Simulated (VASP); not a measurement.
# ScGa3P2 (P4/mmm) in VASP: relaxation of cell and atoms with PBE

Aim: the relaxation of cell and atoms of ScGa3P2 with PBE.

Everything below comes from runs of VASP 6.6.1. Logs are shortened: lines on timing, memory, paths and dates and some standing lists are left out, and cuts for length are marked.

## Step 1: The cell of the first run

Symmetry: P4/mmm, No. 123, tetragonal system. The conventional cell has a = 5.092 Å, b = 5.092 Å, c = 5.361 Å, α = 90.00°, β = 90.00°, γ = 90.00°. Within 3.4 Å of Sc (site symmetry 4/mmm) lie 4 P at 2.55 Å and 2 Ga at 2.68 Å. Ga (site symmetry 4/mmm) has 2 Sc at 2.68 Å within 3.5 Å. Ga (site symmetry 4mm) has 2 Ga at 2.61 to 2.75 Å and 4 P at 2.86 Å within 3.4 Å. Within 3.4 Å of P (site symmetry mmm) lie 2 Sc at 2.55 Å and 4 Ga at 2.86 Å.

The cell was generated, and may not be a known phase.

## Step 2: Relaxation of cell and atoms, PBE

INCAR reads:

```
PREC = Accurate
ENCUT = 600
EDIFF = 1E-7
ISMEAR = 0
SIGMA = 0.1
LREAL = False
LASPH = True
NELM = 100
ALGO = Normal
ISIF = 3
LWAVE = False
LCHARG = False
GGA = PE
IBRION = 2
NSW = 100
EDIFFG = -0.01
```

KPOINTS reads:

```
Automatic mesh
0
Gamma
  8 8 8
```

POSCAR reads:

```
ScGa3P2
1.0
    5.0923026540      0.0000000000      0.0000000000
    0.0000000000      5.0923026540      0.0000000000
    0.0000000000      0.0000000000      5.3609843050
Sc Ga P
1 3 2
Direct
    0.5000000000      0.5000000000      0.0000000000
    0.5000000000      0.5000000000      0.5000000000
    0.0000000000      0.0000000000      0.2434561180
    0.0000000000      0.0000000000      0.7565438820
    0.0000000000      0.5000000000      0.0000000000
    0.5000000000      0.0000000000      0.0000000000
```

Potentials or basis: VASP PAW PBE potentials, release 64 (Sc_sv, Ga_d, P).

The run is started by

```console
> cat potpaw_PBE.64/Sc_sv/POTCAR potpaw_PBE.64/Ga_d/POTCAR potpaw_PBE.64/P/POTCAR > POTCAR
> mpirun -np 1 vasp_std > vasp.out
```

OUTCAR:

```text
PREC = Accurate
   ENCUT = 600
   EDIFF = 1E-7
   ISMEAR = 0
   LREAL = False
   LASPH = True
   NELM = 100
   ISIF = 3
   GGA = PE
   IBRION = 2
   NSW = 100
   EDIFFG = -0.01

 ion  position               nearest neighbor table
   1  0.500  0.500  0.000-   5 2.55   6 2.55   6 2.55   5 2.55   2 2.68   2 2.68
   2  0.500  0.500  0.500-   1 2.68   1 2.68
   3  0.000  0.000  0.243-   4 2.61   4 2.75   5 2.86   6 2.86   5 2.86   6 2.86
   4  0.000  0.000  0.757-   3 2.61   3 2.75   6 2.86   5 2.86   5 2.86   6 2.86
   5  0.000  0.500  0.000-   1 2.55   1 2.55   4 2.86   3 2.86   4 2.86   3 2.86
   6  0.500  0.000  0.000-   1 2.55   1 2.55   4 2.86   3 2.86   3 2.86   4 2.86

  LATTYP: Found a simple tetragonal cell.
 ALAT       =     5.0923026540
 C/A-ratio  =     1.0527623100

  Lattice vectors:

 A1 = (   5.0923026540,   0.0000000000,   0.0000000000)
 A2 = (   0.0000000000,   5.0923026540,   0.0000000000)
 A3 = (   0.0000000000,   0.0000000000,   5.3609843050)

Analysis of symmetry for initial positions (statically):
=====================================================================
 Subroutine PRICEL returns:
 Original cell was already a primitive cell.

 Routine SETGRP: Setting up the symmetry group for a
 simple tetragonal supercell.

 Subroutine GETGRP returns: Found 16 space group operations
 (whereof 16 operations were pure point group operations)
 out of a pool of 16 trial point group operations.

The static configuration has the point symmetry D_4h.

Analysis of symmetry for dynamics (positions and initial velocities):
=====================================================================
 Subroutine PRICEL returns:
 Original cell was already a primitive cell.

 Routine SETGRP: Setting up the symmetry group for a
 simple tetragonal supercell.

 Subroutine GETGRP returns: Found 16 space group operations
 (whereof 16 operations were pure point group operations)
 out of a pool of 16 trial point group operations.

The dynamic configuration has the point symmetry D_4h.

 Subroutine INISYM returns: Found 16 space group operations
 (whereof 16 operations are pure point group operations),
 and found     1 'primitive' translations

----------------------------------------------------------------------------------------

                                     Primitive cell

  volume of cell :     139.0186

  direct lattice vectors                    reciprocal lattice vectors
     5.092302654  0.000000000  0.000000000     0.196374817  0.000000000  0.000000000
     0.000000000  5.092302654  0.000000000     0.000000000  0.196374817  0.000000000
     0.000000000  0.000000000  5.360984305     0.000000000  0.000000000  0.186532909

  length of vectors
     5.092302654  5.092302654  5.360984305     0.196374817  0.196374817  0.186532909

  position of ions in fractional coordinates (direct lattice)
     0.500000000  0.500000000  0.000000000
     0.500000000  0.500000000  0.500000000
     0.000000000  0.000000000  0.243456118
     0.000000000  0.000000000  0.756543882
     0.000000000  0.500000000  0.000000000
     0.500000000  0.000000000  0.000000000

  ion indices of the primitive-cell ions
   primitive index   ion index
                 1           1
                 2           2
                 3           3
                 4           4
                 5           5
                 6           6

----------------------------------------------------------------------------------------

 KPOINTS: Automatic mesh

Automatic generation of k-mesh.
 Grid dimensions read from file:
 generate k-points for:    8    8    8

 Generating k-lattice:

  Cartesian coordinates                     Fractional coordinates (reciprocal lattice)
     0.024546852  0.000000000  0.000000000     0.125000000  0.000000000  0.000000000
     0.000000000  0.024546852  0.000000000     0.000000000  0.125000000  0.000000000
     0.000000000  0.000000000  0.023316614     0.000000000  0.000000000  0.125000000

  Length of vectors
     0.024546852  0.024546852  0.023316614

  Shift w.r.t. Gamma in fractional coordinates (k-lattice)
     0.000000000  0.000000000  0.000000000

 Subroutine IBZKPT returns following result:
 ===========================================

 Found     75 irreducible k-points:

 Following reciprocal coordinates:
            Coordinates               Weight
  0.000000  0.000000  0.000000      1.000000
  0.125000  0.000000  0.000000      4.000000
  0.250000  0.000000  0.000000      4.000000
  0.375000  0.000000  0.000000      4.000000
  0.500000  0.000000  0.000000      2.000000
  0.125000  0.125000  0.000000      4.000000
[... 16 lines left out ...]
  0.375000  0.125000  0.125000     16.000000
  0.500000  0.125000  0.125000      8.000000
 [... further k-points ...]
   k-points           NKPTS =     75   k-points in BZ     NKDIM =     75   number of bands    NBANDS=     36
   number of dos      NEDOS =    301   number of ions     NIONS =      6
   total plane-waves  NPLWV =  84672
   dimension x,y,z NGX =    42 NGY =   42 NGZ =   48
   dimension x,y,z NGXF=    84 NGYF=   84 NGZF=   96
   ions per type =               1   3   2
   NGX,Y,Z   is equivalent  to a cutoff of  13.71, 13.71, 14.88 a.u.
   NGXF,Y,Z  is equivalent  to a cutoff of  27.42, 27.42, 29.77 a.u.
 SYSTEM =  unknown system
   PREC   = accura    normal or accurate (medium, high low for compatibility)
   ISTART =      0    job   : 0-new  1-cont  2-samecut
   ICHARG =      2    charge: 1-file 2-atom 10-const
   ISPIN  =      1    spin polarized calculation?
   LNONCOLLINEAR =      F non collinear calculations
   LSORBIT =      F    spin-orbit coupling
   LASPH  =      T    aspherical Exc in radial PAW
   ENCUT  =  600.0 eV  44.10 Ry    6.64 a.u.  10.17 10.17 10.71*2*pi/ulx,y,z
   NELM   =    100;   NELMIN=  2; NELMDL= -5     # of ELM steps
   EDIFF  = 0.1E-06   stopping-criterion for ELM
   LREAL  =      F    real-space projection
   EDIFFG = -.1E-01   stopping-criterion for IOM
   NSW    =    100    number of steps for IOM
   IBRION =      2    ionic relax: 0-MD 1-quasi-New 2-CG
   NFREE  =      1    steps in history (QN), initial steepest desc. (CG)
   ISIF   =      3    stress and relaxation
   ISYM   =      2    0-nonsym 1-usesym 2-fastsym
   POTIM  = 0.5000    time-step for ionic-motion
   TEBEG  =    0.0;   TEEND  =   0.0 temperature during run
   PSTRESS=    0.0 pullay stress
   NELECT =      60.0000    total number of electrons
   NUPDOWN=      -1.0000    fix difference up-down
   EMIN   =  10.00;   EMAX   =-10.00  energy-range for DOS
   EFERMI =   0.00;   METHOD = LEGACY
   ISMEAR =     0;   SIGMA  =   0.10  broadening in eV -4-tet -1-fermi 0-gaus
   EFERMI_NEDOS =   21; number of points for ismear=-14 and -15
   IALGO  =     38    algorithm
   IMIX   =      4    mixing-type and parameters
     AMIX     =   0.40;   BMIX     =  1.00
     AMIX_MAG =   1.60;   BMIX_MAG =  1.00
  volume/ion in A,a.u.               =      23.17       156.36
  Fermi-wavevector in a.u.,A,eV,Ry     =   1.237184  2.337939 20.825404  1.530624
  Thomas-Fermi vector in A             =   2.371762
   LORBIT       =      0    0 simple, 1 ext, 2 COOP (PROOUT), +10 PAW based schemes
   GGA     = PE    functional components
   LHFCALC =     F    Hartree Fock is set to
   AEXX    =    0.0000 exact exchange contribution
   IVDW    =     0    specifies the selected vdW correction
   LEPSILON=     F    determine dielectric tensor
   LRPA    =     F    only Hartree local field effects (RPA)
 conjugate gradient relaxation of ions
 non-spin polarized calculation
 Gauss-broadening in eV      SIGMA  =   0.10
  energy-cutoff  :      600.00
  volume of cell :      139.02
 maximum number of plane-waves:      4686
 NGX is ok and might be reduce to    42

--------------------------------------- Ionic step        1  -------------------------------------------

 number of electron      60.0000004 magnetization

 Free energy of the ion-electron system (eV)
  ---------------------------------------------------
  ext. energy  EPLUGINS =         0.00000000
  ---------------------------------------------------
  free energy    TOTEN  =       -25.65334865 eV

  energy without entropy =      -25.63732191  energy(sigma->0) =      -25.64533528

------------------------ aborting loop because EDIFF is reached ----------------------------------------

  FORCE on cell =-STRESS in cart. coord.  units (eV):
  Direction    XX          YY          ZZ          XY          YZ          ZX
  --------------------------------------------------------------------------------------
  -------------------------------------------------------------------------------------
  Total       -0.3675928     -0.3675928      0.6137883      0.0000000      0.0000000      0.0000000
  in kB       -4.2364752     -4.2364752      7.0738567      0.0000000      0.0000000      0.0000000
  external PRESSURE =      -0.4663645 kB  Pullay stress =       0.0000000 kB
[... 145 lines left out ...]
  energy  without entropy=      -25.6416094920  energy(sigma->0) =      -25.65060134

--------------------------------------- Ionic step        5  -------------------------------------------

 number of electron      60.0000021 magnetization

 Free energy of the ion-electron system (eV)
  ---------------------------------------------------
  ext. energy  EPLUGINS =         0.00000000
  ---------------------------------------------------
  free energy    TOTEN  =       -25.65982665 eV

  energy without entropy =      -25.64175377  energy(sigma->0) =      -25.65079021

 E-fermi :   3.8232     XC(G=0):  -9.5606

 val. band max:        3.8183015505   @ k =   0.2500   0.0000   0.1250
 cond. band min:       3.8235628416   @ k =   0.3750   0.3750   0.2500
 fundamental gap:      0.0052612910
 Fermi energy:         3.8231910444

 k-point     1 :       0.0000    0.0000    0.0000
  band No.  band energies     occupation
      1     -44.9325      2.00000
      2     -23.6997      2.00000
      3     -23.6114      2.00000
      4     -23.6114      2.00000
      5     -11.3458      2.00000
      6     -11.3441      2.00000
[... 925 lines left out ...]
     35       6.5014      0.00000
     36       6.7645      0.00000

 [... further k-points ...]

------------------------ aborting loop because EDIFF is reached ----------------------------------------

  FORCE on cell =-STRESS in cart. coord.  units (eV):
  Direction    XX          YY          ZZ          XY          YZ          ZX
  --------------------------------------------------------------------------------------
  -------------------------------------------------------------------------------------
  Total       -0.0250403     -0.0250403     -0.0042752      0.0000000      0.0000000      0.0000000
  in kB       -0.2880489     -0.2880489     -0.0491796      0.0000000      0.0000000      0.0000000
  external PRESSURE =      -0.2084258 kB  Pullay stress =       0.0000000 kB
[... 21 lines left out ...]
  FREE ENERGIE OF THE ION-ELECTRON SYSTEM (eV)
  ---------------------------------------------------
  free  energy   TOTEN  =       -25.6598266538 eV

  energy  without entropy=      -25.6417537727  energy(sigma->0) =      -25.65079021

 reached required accuracy - stopping structural energy minimisation
```

It took 28 min on 1 thread of Intel Xeon 8259CL, shared host; peak memory 0.6 GiB.

Results:

| Item | Value |
| --- | --- |
| Free energy | -25.6598 eV |
| Relaxed volume | 23.21 Å³/atom |
| Relaxed cell | a = 5.072 Å, b = 5.072 Å, c = 5.413 Å, α = 90.00°, β = 90.00°, γ = 90.00° |
| Space group after relaxing (to 0.1 Å) | P4/mmm (No. 123) |
| Energy gained by relaxing | 1.1 meV/atom |
| Ionic steps | 5 |
| Pressure after relaxing | 0.0 GPa |
| Largest force after relaxing | 0.005 eV/Å |
| Band gap on the k mesh | zero (bands 30 and 31 overlap by 1.11 eV) |

Forces in eV/Å, atoms in the order of the input:
```
Sc   0.000  0.000  0.000
Ga   0.000  0.000  0.000
Ga   0.000  0.000 -0.005
Ga   0.000  0.000  0.005
P    0.000  0.000  0.000
P    0.000  0.000  0.000
```

Step by step:
```
step  energy change (eV)  largest force (eV/Å)  pressure (GPa)  volume (Å³)
   1              0.0000                0.1587           -0.05       139.02
   2             -0.0052                0.0748            0.07       138.88
   3             -0.0062                0.0115            0.18       138.76
   4             -0.0062                0.0228            0.15       138.78
   5             -0.0065                0.0054           -0.02       139.28
```

Final structure:
```cif
data_structure
_symmetry_space_group_name_H-M 'P 1'
_symmetry_Int_Tables_number 1
_cell_length_a 5.0724
_cell_length_b 5.0724
_cell_length_c 5.4133
_cell_angle_alpha 90.000
_cell_angle_beta 90.000
_cell_angle_gamma 90.000
_cell_volume 139.28
loop_
_atom_site_label
_atom_site_type_symbol
_atom_site_fract_x
_atom_site_fract_y
_atom_site_fract_z
_atom_site_occupancy
Sc1 Sc 0.50000 0.50000 0.00000 1
Ga1 Ga 0.50000 0.50000 0.50000 1
Ga2 Ga 0.00000 0.00000 0.24623 1
Ga3 Ga 0.00000 0.00000 0.75377 1
P1 P 0.00000 0.50000 0.00000 1
P2 P 0.50000 0.00000 0.00000 1
```
